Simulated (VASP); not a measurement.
A run of VASP 6.6.1:

Contents of POSCAR:

```
HfN
1.0
    3.8567057347      0.0000000000      0.0000000000
    0.0000000000      3.8567057347      0.0000000000
    0.0000000000      0.0000000000      4.8184718836
Hf N
2 2
Direct
    0.5000000000      0.0000000000      0.1768716561
    0.0000000000      0.5000000000      0.8231283439
    0.0000000000      0.0000000000      0.0000000000
    0.5000000000      0.5000000000      0.0000000000
```

The input INCAR.step1:

```
PREC = Accurate ; ENCUT = 520
ISMEAR = 0 ; SIGMA = 0.05
LREAL = False ; LASPH = True
NELM = 80 ; NBANDS = 23
GGA = PE ; ALGO = Normal
EDIFF = 1E-4 ; LWAVE = True
LCHARG = False
```

The input INCAR.step2:

```
PREC = Accurate ; ENCUT = 520
EDIFF = 1E-7 ; ISMEAR = 0
SIGMA = 0.05 ; LREAL = False
LASPH = True ; NELM = 80
ALGO = Normal ; ISIF = 2
LWAVE = False ; LCHARG = True
METAGGA = R2SCAN ; LMIXTAU = True
LELF = True ; LVHAR = True
NBANDS = 23 ; ISTART = 1
```

KPOINTS

```
regular mesh
0
Gamma
  10 10 8
```

Potentials or basis: VASP PAW PBE potentials, release 64 (Hf_pv, N).

Command:

```sh
$ cat potpaw_PBE.64/Hf_pv/POTCAR potpaw_PBE.64/N/POTCAR > POTCAR
$ cp INCAR.step1 INCAR
$ mpirun -np 1 vasp_std > vasp.out
$ cp INCAR.step2 INCAR
$ mpirun -np 1 vasp_std > vasp.out
```

Hardware: 1 thread of Intel(R) Xeon(R) 6975P-C (Granite Rapids), with other jobs on the host.

Problem. Estimate the wall time of this run.

Solution. Run time: 4.5 min on 1 thread of Intel(R) Xeon(R) 6975P-C (Granite Rapids), on a shared host, peak memory 0.29 GiB. Counts: k points 105.
